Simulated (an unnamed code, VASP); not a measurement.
**Ga18HN18 in VASP and in the unnamed code**

```xyz
74
Lattice="9.5670 0.0000 0.0000 0.0000 10.3700 0.0000 0.0000 0.0000 21.9441" Properties=species:S:1:pos:R:3 pbc="T T T"
Ga    1.5945    0.0000    2.5000
Ga    0.0000    2.5925    3.4206
Ga    0.0228    0.0037    5.2751
Ga    1.6045    2.6373    6.1762
Ga    1.6626   -0.0436    8.0249
Ga   -0.0056    2.6385    8.9882
Ga    1.5945    5.1850    2.5000
Ga    0.0000    7.7775    3.4206
Ga   -0.0484    5.1786    5.2349
Ga    1.6061    7.7622    6.1469
Ga    1.5743    5.1742    7.9991
Ga   -0.0518    7.7828    8.9320
Ga    4.7835    0.0000    2.5000
Ga    3.1890    2.5925    3.4206
Ga    3.2336    0.0569    5.2971
Ga    4.7781    2.5604    6.2140
Ga    4.7838    0.0536    8.0273
Ga    3.2011    2.6490    8.9037
Ga    4.7835    5.1850    2.5000
Ga    3.1890    7.7775    3.4206
Ga    3.2003    5.1520    5.2707
Ga    4.8233    7.7567    6.1779
Ga    4.7633    5.1860    8.0044
Ga    3.2093    7.7948    8.9378
Ga    7.9725    0.0000    2.5000
Ga    6.3780    2.5925    3.4206
Ga    6.4118   -0.0324    5.2273
Ga    7.9594    2.5776    6.2402
Ga    8.0081    0.0095    8.0511
Ga    6.3876    2.6182    8.9246
Ga    7.9725    5.1850    2.5000
Ga    6.3780    7.7775    3.4206
Ga    6.3768    5.1500    5.2775
Ga    7.9674    7.8007    6.2070
Ga    7.9917    5.1365    8.0228
Ga    6.3559    7.7859    8.9412
N     1.5945    1.9547    2.5000
N     0.0000    4.5472    3.4206
N     0.0094    1.9291    5.1852
N     1.6141    4.5732    6.1601
N     1.5991    1.9661    7.9969
N    -0.0594    4.5368    8.9488
N     1.5945    7.1397    2.5000
N     0.0000    9.7322    3.4206
N    -0.0008    7.1526    5.2638
N     1.6036    9.7132    6.1715
N     1.5456    7.1536    7.9963
N     0.0016    9.7541    8.9480
N     4.7835    1.9547    2.5000
N     3.1890    4.5472    3.4206
N     3.1769    1.9914    5.2680
N     4.8128    4.5579    6.2035
N     4.7454    1.9838    7.9883
N     3.2473    4.5348    8.9217
N     4.7835    7.1397    2.5000
N     3.1890    9.7322    3.4206
N     3.1759    7.1952    5.2819
N     4.7957    9.7091    6.1985
N     4.7954    7.1070    7.9788
N     3.2022    9.7372    8.9631
N     7.9725    1.9547    2.5000
N     6.3780    4.5472    3.4206
N     6.4065    1.9574    5.2250
N     7.9978    4.5172    6.1360
N     7.9415    1.9752    7.9994
N     6.3573    4.5336    8.9446
N     7.9725    7.1397    2.5000
N     6.3780    9.7322    3.4206
N     6.4429    7.1798    5.2507
N     7.9653    9.7652    6.2020
N     7.9998    7.1493    8.0471
N     6.3640    9.7039    8.9318
H     3.1885    7.7889   10.5419
H     3.1877    9.7036    9.9537
```

Alike in both runs: task single point; functional PBE; dispersion D3(BJ); k mesh 1 × 1 × 1; occupations gaussian, width 0.03 eV; no spin polarisation.

|  | VASP | unnamed code |
| --- | --- | --- |
| version | VASP 6.6.1 | unnamed code |
| potentials or method | VASP PAW PBE potentials, release 64 (Ga_d, N, H) | scalar-relativistic, plane waves, PAW |
| plane-wave cutoff (eV) | 520 | 420 |
| valence electrons in the cell | 650 | 650 |

```tsv
	VASP	unnamed code	unnamed code less VASP
rms of the force components (eV/Å)	0.949	0.953	+0.0040
```

Cost of the runs:

|  | VASP | unnamed code |
| --- | --- | --- |
| wall time | not given | 3.3 s |
| run on | 1 core | 4 threads |
| processor | Intel Xeon 8259CL | AMD EPYC 7R13 (Zen 3) |
| GPUs | none | 1 NVIDIA H100 GPU |
| launch command | `mpirun -np 1 vasp_gam > vasp.out` | not recorded |

Each run was timed once on a shared host, so it is rough. A time includes anything else that the run computed. The unnamed code was a development build.
